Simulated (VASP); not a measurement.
Ir:

```xyz
1
Lattice="-1.5304 1.5304 1.5304 1.5304 -1.5304 1.5304 1.5304 1.5304 -1.5304" Properties=species:S:1:pos:R:3 pbc="T T T"
Ir    0.0000    0.0000    0.0000
```

This isn't the form of Ir at room conditions, which is fcc.

Base run:

| Item | Value |
| --- | --- |
| Program | VASP 6.6.1 |
| Functional | LDA |
| Potentials or basis | VASP PAW LDA potentials, release 64 (Ir) |
| Cutoff | 500 eV |
| k mesh | 14 × 14 × 14 |
| Occupations | fermi-dirac, width 0.1 eV |
| Spin | no spin polarisation |

Its results: pressure 2.2 GPa.

**Question.** The run is repeated on the same cell with these changes: spin from no spin polarisation to non-collinear spin, zero start, spin-orbit coupling; further incar settings from ALGO = Normal; EDIFF = 1e-06; NBANDS = 10 to ALGO = Normal; EDIFF = 1e-06; NBANDS = 20. What comes out?

**Answer.** Pressure 3.6 GPa; net moment 0.00 μB per cell.

Caveats: the cell stands under pressure (at least some runs).

Wall-clock times: LDA single point, 13 s on one MPI rank of Intel Xeon (Emerald Rapids); LDA single point with spin-orbit coupling, 26 s on one MPI rank of Intel Xeon 8481C. This isn't a like-for-like benchmark. The hosts were shared with other jobs, which can slow a run.
